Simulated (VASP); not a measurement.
Runs of VASP 6.6.1 on Mg. The structure is that of space group Fm-3m (No. 225), or close to it. The cells are those of the table. 

```tsv
cell	gap on the mesh (eV)	pressure (GPa)
a = 3.150, b = 3.150, c = 3.174 Å, angles 59.8, 59.8, 60.5°, 1 atom	none	(b)
a = 3.198, b = 3.198, c = 3.126 Å, angles 60.7, 60.7, 58.5°, 1 atom	none	(a)
a = 3.103, b = 3.103, c = 3.126 Å, angles 59.7, 59.7, 60.5°, 1 atom	none	2.6
a = 3.103, b = 3.103, c = 3.079 Å, angles 60.3, 60.3, 59.5°, 1 atom	none	3.4
a = 3.222, b = 3.222, c = 3.269 Å, angles 59.5, 59.5, 61.0°, 1 atom	none	-1.9
a = 3.127, b = 3.127, c = 3.174 Å, angles 59.5, 59.5, 61.0°, 1 atom	none	1.3
a = 3.269 Å, angles 60.0°, 1 atom	none	-2.7
```

Alike in all rows: task single point; level PBEsol; potentials or basis VASP PAW PBE potentials, release 64 (Mg); no spin polarisation; k mesh 18 × 18 × 18; cutoff (eV) 520; smearing gaussian 0.15 eV.

Q: Estimate the missing entries.

A: (a) 0.1; (b) 0.7.

Caveats: the PAW data sets were made with another functional, which shifts forces and pressure a little; the cell stands under pressure (at least some runs).

A gap of «none» marks levels without a gap at the run's occupations.

Cost: 6 timed runs behind this (PBEsol single point) took 7.9 to 24 s of wall time each (median 20 s), on one MPI rank of Intel Xeon 8481C. Launch command: `mpirun -np 1 vasp_std > vasp.out`. The hosts were shared with other jobs.
